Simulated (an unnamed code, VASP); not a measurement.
**HfN in VASP and in the unnamed code**

```
Hf N
1.0
     0.00000    2.25078    2.25078
     2.25078    0.00000    2.25078
     2.25078    2.25078    0.00000
Hf N
1 1
Cartesian
  0.0000 0.0000 0.0000
  2.0386 2.0386 2.2508
```

Alike in both runs: task single point; functional PBEsol; k mesh 22 × 22 × 22; occupations gaussian, width 0.15 eV; no spin polarisation.

|  | VASP | unnamed code |
| --- | --- | --- |
| version | VASP 6.6.1 | unnamed code |
| potentials or method | VASP PAW PBE potentials, release 64 (Hf_pv, N) | scalar-relativistic, plane waves, PAW |
| plane-wave cutoff (eV) | 600 | 420 |
| valence electrons in the cell | 15 | 31 |

|  | VASP | unnamed code | unnamed code less VASP |
| --- | --- | --- | --- |
| gap on the k mesh at the Fermi level (eV) | none | none | - |
| pressure (GPa) | 10.0 | 11.8 | +1.81 |
| traceless stress, the component that is largest in VASP (GPa) | -11.60 | -11.51 | +0.089 |
| rms of the force components (eV/Å) | 2.078 | 2.054 | -0.0245 |

VASP's potentials were made for PBE, not for PBEsol. Atom by atom the forces differ by 0.025 eV/Å (rms over components). A gap of «none» marks a metal or a gap that the smearing closes. The functional is the same, so the differences come from potentials, cutoffs and numerics. VASP's potentials hold 15 valence electrons a cell and the unnamed code's 31, so a difference there can come from the potentials and not from the codes.

Neither program's run includes spin-orbit coupling.

Run times:

- unnamed code: 69 s of wall time on 2 threads of an AMD EPYC (Zen 3), started by `dft run input.yaml --threads 2 --pin off --max-ram 5120MiB --backend cpu --events-out ev --progress --plain --runs-dir out`.

Each run was timed once on a host shared with other jobs, which can slow it. A run may also have computed things that aren't shown. The unnamed code was a development build. These times show the scale of the cost.
